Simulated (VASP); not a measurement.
A run of VASP 6.6.1 is set up as follows.

File INCAR:

```
SYSTEM = ScAl2
PREC = Accurate
ENCUT = 520
EDIFF = 1E-6
ISMEAR = 1
SIGMA = 0.01
LREAL = .FALSE.
LASPH = .TRUE.
NELM = 100
ALGO = Normal
ISIF = 2
LWAVE = .FALSE.
LCHARG = .TRUE.
GGA = PS
LELF = .TRUE.
LVHAR = .TRUE.
NBANDS = 26
```

File KPOINTS:

```
regular mesh
0
G
  8 8 8
  0 0 0
```

The input POSCAR:

```
ScAl2
1.0
    0.0000000000      3.7776526849      3.7776526849
    3.7776526849      0.0000000000      3.7776526849
    3.7776526849      3.7776526849      0.0000000000
Sc Al
2 4
Direct
    0.5000000000      0.5000000000      0.5000000000
    0.7500000000      0.7500000000      0.7500000000
    0.1250000000      0.1250000000      0.1250000000
    0.6250000000      0.1250000000      0.1250000000
    0.1250000000      0.6250000000      0.1250000000
    0.1250000000      0.1250000000      0.6250000000
```

Potentials or basis: VASP PAW PBE potentials, release 64 (Sc_sv, Al).

Command:

```console
$ cat potpaw_PBE.64/Sc_sv/POTCAR potpaw_PBE.64/Al/POTCAR > POTCAR
$ mpirun -np 1 vasp_std > vasp.out
```

**Question.** What does it give for the pressure?

**Answer.** -0.9 GPa.

**Question.** Predict the band gap on the k mesh.

**Answer.** Zero (bands 17 and 18 overlap by 2.36 eV).

Caveat: the PAW data sets were made with another functional, which shifts forces and pressure a little.

The PBEsol single point behind this (6 atoms in its input) needed 34 s (wall time) on one MPI rank of Intel Xeon 6975P-C (Granite Rapids). The host was shared with other jobs, which can slow a run.
